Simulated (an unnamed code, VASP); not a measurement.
LiY in VASP and in the unnamed code

```
Li Y
1.0
     1.93770   -5.11264    0.00000
     1.93770    5.11264    0.00000
     0.00000    0.00000    3.84921
Li Y
2 2
Direct
  0.85400 0.14600 0.75000
  0.14600 0.85400 0.25000
  0.55000 0.45000 0.75000
  0.45000 0.55000 0.25000
```

Alike in both runs: task relaxation of cell and atoms; functional PBE; k mesh 6 × 6 × 4; occupations gaussian, width 0.1 eV; no spin polarisation.

|  | VASP | unnamed code |
| --- | --- | --- |
| version | VASP 6.6.1 | unnamed code |
| potentials or method | VASP PAW PBE potentials, release 64 (Li_sv, Y_sv) | scalar-relativistic, plane waves, PAW |
| plane-wave cutoff (eV) | 600 | 420 |
| valence electrons in the cell | 28 | 28 |

```tsv
	VASP	unnamed code	unnamed code less VASP
gap on the k mesh at the Fermi level, each at its own relaxed structure (eV)	none	none	-
relaxed volume (Å³/atom)	25.17	26.72	+1.553
relaxed length of the cell vector where the two differ most in proportion (Å)	6.049	6.448	+0.3988
```

A gap of «none» marks a metal or a gap that the smearing closes. One of these differences is far larger than is usual between the two programs; its cause wasn't traced.

The k mesh is coarse, so the values compare programs but aren't converged. Noted on VASP's run: the cutoff is under 1.25 times that of the potentials, so the pressure is a little rough; the volume moved by over 15 %.

Cost of the runs:

- unnamed code: 51 s of wall time on 1 thread of an Intel Xeon 6975P-C (Granite Rapids), started by `dft run input.yaml --threads 1 --pin off --max-ram 2560MiB --backend cpu --events-out ev --progress --plain --runs-dir out`.

Each run was timed once on a host shared with other jobs, which can slow it. The unnamed code's time covers its whole relaxation, of 26 steps. The unnamed code was a development build.
